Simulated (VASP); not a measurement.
# Ti2S (R3m) in VASP: further runs

Ti2S is run at these levels: PBE; tasks: single point, relaxation of cell and atoms.

Program: VASP 6.6.1. These are calculated values, not measurements. Logs are shortened: lines on timing, memory, paths and dates and some standing lists are left out, and cuts for length are marked.

## 1. The cell of the first run

It takes space group R3m (No. 160, trigonal). The conventional cell has a = 3.171 Å, b = 3.171 Å, c = 16.606 Å, α = 90.00°, β = 90.00°, γ = 120.00°. Ti (site symmetry 3m) has 3 S at 2.46 Å and 9 Ti at 2.88 to 3.17 Å within 3.2 Å. Within 3.3 Å of Ti (site symmetry 3m) lie 3 S at 2.48 Å and 9 Ti at 2.88 to 3.17 Å. S (site symmetry 3m) has 6 Ti at 2.46 to 2.48 Å and 6 S at 3.17 Å within 3.2 Å.

## 2. Single point, PBE

INCAR reads:

```
PREC = Accurate
ENCUT = 520
EDIFF = 1E-6
ISMEAR = 0
SIGMA = 0.1
LREAL = False
LASPH = True
NELM = 60
ALGO = Normal
ISIF = 2
LWAVE = False
LCHARG = True
GGA = PE
LELF = True
LVHAR = True
NBANDS = 22
```

KPOINTS reads:

```
Automatic mesh
0
Gamma
  6 6 6
```

POSCAR reads:

```
Ti2S
1.0
    1.5857266125      0.9155196866      5.5352047640
   -1.5857266125      0.9155196866      5.5352047640
    0.0000000000     -1.8310393732      5.5352047640
Ti S
2 1
Direct
    0.7659878491      0.7659878491      0.7659878491
    0.5667226865      0.5667226865      0.5667226865
    0.0005894644      0.0005894644      0.0005894644
```

Potentials or basis: VASP PAW PBE potentials, release 64 (Ti_sv, S).

Run with:

```console
cat potpaw_PBE.64/Ti_sv/POTCAR potpaw_PBE.64/S/POTCAR > POTCAR
mpirun -np 1 vasp_std > vasp.out
```

OUTCAR:

```text
PREC = Accurate
   ENCUT = 520
   EDIFF = 1E-6
   ISMEAR = 0
   LREAL = False
   LASPH = True
   NELM = 60
   ISIF = 2
   GGA = PE

 ion  position               nearest neighbor table
   1  0.766  0.766  0.766-   3 2.46   3 2.46   3 2.46   2 2.88   2 2.88   2 2.88
   2  0.567  0.567  0.567-   3 2.48   3 2.48   3 2.48   1 2.88   1 2.88   1 2.88
   3  0.001  0.001  0.001-   1 2.46   1 2.46   1 2.46   2 2.48   2 2.48   2 2.48

  LATTYP: Found a trigonal (rhomboedric) cell.
 ALAT       =     5.8301969920
 COS(alpha) =     0.8520482293

  Lattice vectors:

 A1 = (   1.5857266125,   0.9155196866,   5.5352047640)
 A2 = (  -1.5857266125,   0.9155196866,   5.5352047640)
 A3 = (   0.0000000000,  -1.8310393732,   5.5352047640)

Analysis of symmetry for initial positions (statically):
=====================================================================
 Subroutine PRICEL returns:
 Original cell was already a primitive cell.

 Routine SETGRP: Setting up the symmetry group for a
 trigonal (rhombohedral) supercell.

 Subroutine GETGRP returns: Found  6 space group operations
 (whereof  6 operations were pure point group operations)
 out of a pool of 12 trial point group operations.

The static configuration has the point symmetry C_3v.

Analysis of symmetry for dynamics (positions and initial velocities):
=====================================================================
 Subroutine PRICEL returns:
 Original cell was already a primitive cell.

 Routine SETGRP: Setting up the symmetry group for a
 trigonal (rhombohedral) supercell.

 Subroutine GETGRP returns: Found  6 space group operations
 (whereof  6 operations were pure point group operations)
 out of a pool of 12 trial point group operations.

The dynamic configuration has the point symmetry C_3v.

 Subroutine INISYM returns: Found  6 space group operations
 (whereof  6 operations are pure point group operations),
 and found     1 'primitive' translations

----------------------------------------------------------------------------------------

                                     Primitive cell

  volume of cell :      48.2149

  direct lattice vectors                    reciprocal lattice vectors
     1.585726613  0.915519687  5.535204764     0.315312864  0.182045967  0.060220597
    -1.585726613  0.915519687  5.535204764    -0.315312864  0.182045967  0.060220597
     0.000000000 -1.831039373  5.535204764     0.000000000 -0.364091934  0.060220597

  length of vectors
     5.830196992  5.830196992  5.830196992     0.369038557  0.369038557  0.369038557

  position of ions in fractional coordinates (direct lattice)
     0.765987849  0.765987849  0.765987849
     0.566722687  0.566722687  0.566722687
     0.000589464  0.000589464  0.000589464

  ion indices of the primitive-cell ions
   primitive index   ion index
                 1           1
                 2           2
                 3           3

----------------------------------------------------------------------------------------

 KPOINTS: Automatic mesh

Automatic generation of k-mesh.
 Grid dimensions read from file:
 generate k-points for:    6    6    6

 Generating k-lattice:

  Cartesian coordinates                     Fractional coordinates (reciprocal lattice)
     0.052552144  0.030340995  0.010036766     0.166666667 -0.000000000 -0.000000000
    -0.052552144  0.030340995  0.010036766    -0.000000000  0.166666667 -0.000000000
     0.000000000 -0.060681989  0.010036766    -0.000000000 -0.000000000  0.166666667

  Length of vectors
     0.061506426  0.061506426  0.061506426

  Shift w.r.t. Gamma in fractional coordinates (k-lattice)
     0.000000000  0.000000000  0.000000000

 Subroutine IBZKPT returns following result:
 ===========================================

 Found     32 irreducible k-points:

 Following reciprocal coordinates:
            Coordinates               Weight
  0.000000  0.000000  0.000000      1.000000
  0.166667  0.000000 -0.000000      6.000000
  0.333333  0.000000  0.000000      6.000000
  0.500000  0.000000 -0.000000      3.000000
  0.166667  0.166667 -0.000000      6.000000
  0.333333  0.166667 -0.000000     12.000000
[... 16 lines left out ...]
  0.500000  0.500000  0.166667      6.000000
 -0.333333  0.500000  0.166667     12.000000
 [... further k-points ...]
   k-points           NKPTS =     32   k-points in BZ     NKDIM =     32   number of bands    NBANDS=     22
   number of dos      NEDOS =    301   number of ions     NIONS =      3
   total plane-waves  NPLWV = 110592
   dimension x,y,z NGX =    48 NGY =   48 NGZ =   48
   dimension x,y,z NGXF=    96 NGYF=   96 NGZF=   96
   ions per type =               2   1
   NGX,Y,Z   is equivalent  to a cutoff of  13.69, 13.69, 13.69 a.u.
   NGXF,Y,Z  is equivalent  to a cutoff of  27.37, 27.37, 27.37 a.u.
 SYSTEM =  unknown system
   PREC   = accura    normal or accurate (medium, high low for compatibility)
   ISTART =      0    job   : 0-new  1-cont  2-samecut
   ICHARG =      2    charge: 1-file 2-atom 10-const
   ISPIN  =      1    spin polarized calculation?
   LNONCOLLINEAR =      F non collinear calculations
   LSORBIT =      F    spin-orbit coupling
   LASPH  =      T    aspherical Exc in radial PAW
   ENCUT  =  520.0 eV  38.22 Ry    6.18 a.u.  10.84 10.84 10.84*2*pi/ulx,y,z
   NELM   =     60;   NELMIN=  2; NELMDL= -5     # of ELM steps
   EDIFF  = 0.1E-05   stopping-criterion for ELM
   LREAL  =      F    real-space projection
   EDIFFG = 0.1E-04   stopping-criterion for IOM
   NSW    =      0    number of steps for IOM
   IBRION =     -1    ionic relax: 0-MD 1-quasi-New 2-CG
   NFREE  =      0    steps in history (QN), initial steepest desc. (CG)
   ISIF   =      2    stress and relaxation
   ISYM   =      2    0-nonsym 1-usesym 2-fastsym
   POTIM  = 0.5000    time-step for ionic-motion
   TEBEG  =    0.0;   TEEND  =   0.0 temperature during run
   PSTRESS=    0.0 pullay stress
   NELECT =      30.0000    total number of electrons
   NUPDOWN=      -1.0000    fix difference up-down
   EMIN   =  10.00;   EMAX   =-10.00  energy-range for DOS
   EFERMI =   0.00;   METHOD = LEGACY
   ISMEAR =     0;   SIGMA  =   0.10  broadening in eV -4-tet -1-fermi 0-gaus
   EFERMI_NEDOS =   21; number of points for ismear=-14 and -15
   IALGO  =     38    algorithm
   IMIX   =      4    mixing-type and parameters
     AMIX     =   0.40;   BMIX     =  1.00
     AMIX_MAG =   1.60;   BMIX_MAG =  1.00
  volume/ion in A,a.u.               =      16.07       108.46
  Fermi-wavevector in a.u.,A,eV,Ry     =   1.397617  2.641114 26.576724  1.953334
  Thomas-Fermi vector in A             =   2.520856
   LORBIT       =      0    0 simple, 1 ext, 2 COOP (PROOUT), +10 PAW based schemes
   GGA     = PE    functional components
   LHFCALC =     F    Hartree Fock is set to
   AEXX    =    0.0000 exact exchange contribution
   IVDW    =     0    specifies the selected vdW correction
   LEPSILON=     F    determine dielectric tensor
   LRPA    =     F    only Hartree local field effects (RPA)
 non-spin polarized calculation
 Gauss-broadening in eV      SIGMA  =   0.10
  energy-cutoff  :      520.00
  volume of cell :       48.21
 maximum number of plane-waves:      1308
 NGX is ok and might be reduce to    48
   NGX = 21   NGY = 21   NGZ = 21

 number of electron      30.0000001 magnetization

 Free energy of the ion-electron system (eV)
  ---------------------------------------------------
  ext. energy  EPLUGINS =         0.00000000
  ---------------------------------------------------
  free energy    TOTEN  =       -22.56146723 eV

  energy without entropy =      -22.54783759  energy(sigma->0) =      -22.55465241

 E-fermi :   8.9742     XC(G=0): -11.5322

 val. band max:        8.9573173771   @ k =   0.3333   0.3333   0.1667
 cond. band min:       9.0140125341   @ k =   0.3333   0.0000   0.0000
 fundamental gap:      0.0566951570
 Fermi energy:         8.9742245812

 k-point     1 :       0.0000    0.0000    0.0000
  band No.  band energies     occupation
      1     -48.1516      2.00000
      2     -48.0332      2.00000
      3     -24.6115      2.00000
      4     -24.2581      2.00000
      5     -24.2581      2.00000
      6     -24.2152      2.00000
[... 14 lines left out ...]
     21      10.4323      0.00000
     22      12.2652      0.00000

 k-point     2 :       0.1667    0.0000   -0.0000
  band No.  band energies     occupation
      1     -48.1422      2.00000
      2     -48.0283      2.00000
      3     -24.5856      2.00000
      4     -24.3402      2.00000
      5     -24.2752      2.00000
      6     -24.2303      2.00000
[... 14 lines left out ...]
     21      11.0090      0.00000
     22      12.0873      0.00000

 k-point     3 :       0.3333    0.0000    0.0000
  band No.  band energies     occupation
      1     -48.1230      2.00000
      2     -48.0185      2.00000
      3     -24.5442      2.00000
      4     -24.4707      2.00000
      5     -24.3135      2.00000
      6     -24.3085      2.00000
[... 14 lines left out ...]
     21      11.4135      0.00000
     22      12.7004      0.00000

 k-point     4 :       0.5000    0.0000   -0.0000
  band No.  band energies     occupation
      1     -48.1133      2.00000
      2     -48.0138      2.00000
      3     -24.5432      2.00000
      4     -24.5303      2.00000
      5     -24.3275      2.00000
      6     -24.3249      2.00000
[... 14 lines left out ...]
     21      12.1045      0.00000
     22      12.9227      0.00000

 k-point     5 :       0.1667    0.1667   -0.0000
  band No.  band energies     occupation
      1     -48.1419      2.00000
      2     -48.0285      2.00000
      3     -24.5803      2.00000
      4     -24.3396      2.00000
      5     -24.2767      2.00000
      6     -24.2342      2.00000
[... 417 lines left out ...]
 k-point    22 :      -0.1667    0.3333    0.1667
  band No.  band energies     occupation
      1     -48.1130      2.00000
      2     -48.0140      2.00000
      3     -24.5290      2.00000
      4     -24.4855      2.00000
      5     -24.3850      2.00000
      6     -24.3086      2.00000
[... 14 lines left out ...]
     21      11.7262      0.00000
     22      12.3807      0.00000

 k-point    23 :       0.5000    0.5000    0.1667
  band No.  band energies     occupation
      1     -48.1215      2.00000
      2     -48.0201      2.00000
      3     -24.5081      2.00000
      4     -24.4776      2.00000
      5     -24.3139      2.00000
      6     -24.3066      2.00000
[... 14 lines left out ...]
     21      11.4148      0.00000
     22      12.0498      0.00000

 k-point    24 :      -0.3333    0.5000    0.1667
  band No.  band energies     occupation
      1     -48.1122      2.00000
      2     -48.0149      2.00000
      3     -24.5101      2.00000
      4     -24.4972      2.00000
      5     -24.3800      2.00000
      6     -24.2998      2.00000
[... 14 lines left out ...]
     21      11.8552      0.00000
     22      11.9375      0.00000

 [... further k-points ...]
[... 5 lines left out ...]
  --------------------------------------------------------------------------------------
  -------------------------------------------------------------------------------------
  Total        0.0146091      0.0146091      0.0025032      0.0000000      0.0000000      0.0000000
  in kB        0.4854584      0.4854584      0.0831820      0.0000000      0.0000000      0.0000000
  external PRESSURE =       0.3513663 kB  Pullay stress =       0.0000000 kB

 VOLUME and BASIS-vectors are now :
 -----------------------------------------------------------------------------
  energy-cutoff  :      520.00
  volume of cell :       48.21
      direct lattice vectors                 reciprocal lattice vectors
     1.585726613  0.915519687  5.535204764     0.315312864  0.182045967  0.060220597
    -1.585726613  0.915519687  5.535204764    -0.315312864  0.182045967  0.060220597
     0.000000000 -1.831039373  5.535204764     0.000000000 -0.364091934  0.060220597

 POSITION                                       TOTAL-FORCE (eV/Angst)
 -----------------------------------------------------------------------------------
      0.00000      0.00000     12.71970         0.000000      0.000000      0.014900
      0.00000      0.00000      9.41078         0.000000      0.000000     -0.019070
      0.00000      0.00000      0.00979         0.000000      0.000000      0.004170
 -----------------------------------------------------------------------------------
    total drift:                               -0.000000      0.000000     -0.000089

  FREE ENERGIE OF THE ION-ELECTRON SYSTEM (eV)
  ---------------------------------------------------
  free  energy   TOTEN  =       -22.5614672261 eV

  energy  without entropy=      -22.5478375939  energy(sigma->0) =      -22.55465241
```

Run time: 2.3 min. Hardware: 1 thread of Intel Xeon 6975P-C (Granite Rapids), shared host; peak memory 0.29 GiB.

What came out:

```
Free energy            : -22.5615 eV
Pressure               : 0.0 GPa
Largest force          : 0.019 eV/Å
Band gap on the k mesh : zero (band 15 reaches 9.19 eV, above the bottom of band 16 at 8.91 eV)
```

Forces on the atoms (eV/Å):
```
Ti   0.000  0.000  0.015
Ti   0.000  0.000 -0.019
S    0.000  0.000  0.004
```

Levels at points of the mesh, in eV from the Fermi level:
| k point | band 13 | band 14 | band 15 | band 16 | band 17 | band 18 |
| --- | --- | --- | --- | --- | --- | --- |
| (0.00, 0.00, 0.00) | -2.40 | 0.12 | 0.14 | 0.14 | 0.24 | 0.94 |
| (0.50, 0.00, 0.00) | -1.53 | -1.10 | -0.80 | 0.07 | 0.42 | 2.35 |
| (0.50, 0.50, 0.00) | -1.84 | -1.49 | -1.04 | 0.83 | 1.74 | 1.92 |
| (0.50, 0.50, 0.50) | -2.23 | -0.90 | 0.17 | 0.17 | 0.90 | 0.90 |

Caveat: the k points lie up to 0.39 Å⁻¹ apart.

(Continued in part 2 of 2.)
